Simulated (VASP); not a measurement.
Wanted: the native input for a VASP 6.6.1 run.

```
Task                   : single point
Functional             : PBE
Potentials or basis    : VASP PAW PBE potentials, release 64 (Sn_d, Se, F)
Cutoff                 : 520 eV
k mesh                 : 1 × 1 × 1, shifted
Occupations            : fermi-dirac, width 0.01 eV
Spin                   : collinear spin
Fixed moment           : 1 μB
Dipole correction      : no
Further INCAR settings : LREAL = Auto; ALGO = Normal; EDIFF = 1e-06; NBANDS = 190
```

The structure of Sn16Se16F (a cell with a defect) lies in POSCAR:

```
Sn16Se16F
1.0
   11.8119576400      0.0000000000      0.0000000000
    0.0000000000      8.4159687000      0.0000000000
    0.0000000000      0.0000000000      9.1172328900
Sn Se F
16 16 1
Direct
    0.6394952666      0.3408295708      0.1491886866
    0.8673729040      0.1158610535      0.4097608392
    0.3709215808      0.1292811367      0.3480806116
    0.1301313505      0.4391285343      0.0609516074
    0.6146371517      0.3616687643      0.6575517015
    0.8801077956      0.0959404709      0.9001425212
    0.3676187413      0.1505364439      0.8361802415
    0.1154999062      0.3916884814      0.5668903123
    0.6153240827      0.8618796313      0.1563603801
    0.8798523764      0.5958424014      0.3986229203
    0.3791066762      0.6490230887      0.3309165222
    0.1157114715      0.9123480937      0.1039092685
    0.6322786813      0.8405669332      0.6496006049
    0.8800783339      0.6176501108      0.9033870363
    0.3869608357      0.6415685695      0.8407018985
    0.1367530302      0.8906613448      0.5903962381
    0.1222024362      0.0997771059      0.3607867694
    0.6255018199      0.1024251671      0.4632268421
    0.3701515137      0.4403952928      0.0790841924
    0.8809827564      0.3080003137      0.1550699666
    0.1329001549      0.1558828278      0.7754909944
    0.6404465060      0.0513883803      0.9026354925
    0.3548512556      0.3979691607      0.5267307590
    0.8541846583      0.3579901622      0.7147553516
    0.1411654233      0.6596040453      0.3068290603
    0.6405982167      0.5506295431      0.4044031829
    0.3539239750      0.9001448639      0.0315945642
    0.8528190929      0.8598517007      0.2160670923
    0.1444680934      0.6312916777      0.7921246597
    0.6428436531      0.6033217543      0.9663611872
    0.3713967772      0.9269947736      0.5876682174
    0.8748356805      0.8113138539      0.6486838793
    0.1765232372      0.1980824857      0.0936264336
```

These files were run (other wordings do the same):

INCAR

```
SYSTEM = Sn16Se16F
PREC = Accurate
ENCUT = 520
EDIFF = 1E-6
ISMEAR = -1
SIGMA = 0.01
LREAL = Auto
LASPH = .TRUE.
NELM = 200
ALGO = Normal
ISIF = 2
LWAVE = .FALSE.
LCHARG = .FALSE.
ISPIN = 2
MAGMOM = 0 0.09 0.01 0 0 0 0 0 0 0 0 0 0 0.02 0 0.04 0.17 0.08 0 0.05 0 0 0.02 0 0.01 0 0 0.02 0.06 0 0.04 0.06 0.03
LORBIT = 11
NUPDOWN = 1.0
GGA = PE
NBANDS = 190
GGA_COMPAT = .FALSE.
```

KPOINTS

```
Automatic mesh
0
Gamma
  1 1 1
  0.25 0.25 0.25
```

Potentials or basis: VASP PAW PBE potentials, release 64 (Sn_d, Se, F).

Launch:

```sh
$ cat potpaw_PBE.64/Sn_d/POTCAR potpaw_PBE.64/Se/POTCAR potpaw_PBE.64/F/POTCAR > POTCAR
$ mpirun -np 1 vasp_std > vasp.out
```

Results of the run:

```json
{"Pressure": "0.9 GPa", "Largest force": "0.278 eV/Å", "Net moment": "1.00 μB per cell", "Site moments": "Sn +0.01, +0.00, +0.06, -0.00, +0.02, +0.12 (each value once); Se +0.12, +0.01, +0.02, +0.04, +0.00, +0.10, +0.03 (each value once); F +0.03 μB", "Valence electrons inside the program's atomic spheres": "Sn 12.05, 12.07, 12.06, 12.03, 12.10 (each value once); Se 3.81, 3.79, 3.82, 3.80 (each value once); F 6.07"}
```

Caveat: the k points lie up to 0.37 Å⁻¹ apart; the total moment is fixed, so each spin has its own Fermi level and the state may be an excited one.

It took 70 min on 1 thread of Intel(R) Xeon(R) Platinum 8259CL CPU @ 2.50GHz (Skylake/Cascade Lake), with other jobs on the host, peak memory 1.6 GiB.
